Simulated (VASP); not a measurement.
**HfSiO4: electric field gradients with r2SCAN**

The system is HfSiO4.

```
Hf Si O
1.0
    -3.28625    3.28625    2.98160
     3.28625   -3.28625    2.98160
     3.28625    3.28625   -2.98160
Hf Si O
2 2 8
Direct
  0.75000 0.25000 0.50000
  0.00000 0.00000 0.00000
  0.25000 0.75000 0.50000
  0.50000 0.50000 0.00000
  0.13400 0.31928 0.81472
  0.06928 0.75456 0.68528
  0.50456 0.31928 0.18528
  0.06928 0.38400 0.31472
  0.61600 0.93072 0.68528
  0.68072 0.86600 0.18528
  0.24544 0.93072 0.31472
  0.68072 0.49544 0.81472
```

```json
{
 "Program": "VASP 6.6.1",
 "Task": "electric field gradients",
 "Functional": "r2SCAN",
 "Potentials or basis": "VASP PAW PBE potentials, release 64 (Hf_pv, Si, O)",
 "Cutoff": "520 eV",
 "k mesh": "5 × 5 × 5",
 "Occupations": "fermi-dirac, width 0.02 eV",
 "Spin": "no spin polarisation",
 "Dipole correction": "no",
 "Further INCAR settings": "ALGO = Normal; EDIFF = 1e-08; NBANDS = 50"
}
```

The pressure is -1.2 GPa and the largest force is 0.069 eV/Å. The band gap on the k mesh is 6.00 eV (least direct gap 6.37 eV). The largest electric field gradient by atom is Hf +131.7; Si -23.2; O +44.8 V/Å².

Forces in eV/Å, atoms in the order of the input:
```
Hf   0.000  0.000  0.000
Hf   0.000  0.000  0.000
Si   0.000  0.000  0.000
Si   0.000  0.000  0.000
O    0.000  0.065  0.023
O   -0.065  0.000  0.023
O    0.000 -0.065  0.023
O    0.065  0.000  0.023
O    0.000 -0.065 -0.023
O   -0.065  0.000 -0.023
O    0.000  0.065 -0.023
O    0.065  0.000 -0.023
```

Stress tensor (GPa, compression positive):
```
-1.43  0.00  0.00
 0.00 -1.43  0.00
 0.00  0.00 -0.69
```

Levels at points of the mesh, in eV from the valence-band top:
| k point | band 35 | band 36 | band 37 | band 38 | band 39 | band 40 | band 41 | band 42 |
| --- | --- | --- | --- | --- | --- | --- | --- | --- |
| (0.00, 0.00, 0.00) | -0.60 | -0.60 | -0.58 | 0.00 | 6.37 | 6.67 | 6.81 | 6.81 |

Electric field gradients, principal values (V/Å²):
```
atom    least   middle  greatest (by size)
1 Hf  -65.867  -65.868             131.735
2 Hf  -65.867  -65.868             131.735
3 Si   11.581   11.581             -23.162
4 Si   11.581   11.581             -23.162
 5 O   -3.197  -41.608              44.804
 6 O   -3.200  -41.608              44.807
 7 O   -3.200  -41.608              44.807
 8 O   -3.197  -41.608              44.804
 9 O   -3.197  -41.608              44.804
10 O   -3.197  -41.608              44.804
11 O   -3.200  -41.608              44.807
12 O   -3.200  -41.608              44.807
```

Wall time 9.7 min on 1 thread of Intel Xeon 8481C, on a shared host, peak memory 0.35 GiB.

Caveat: without QUAD_EFG the Cq values of the log hold for a quadrupole moment of 1 mb, not for the nuclei; the PAW data sets were made with another functional, which shifts forces and pressure a little; spin-orbit coupling is left out, which moves the levels of the heavy elements. A k mesh can miss the band edges.
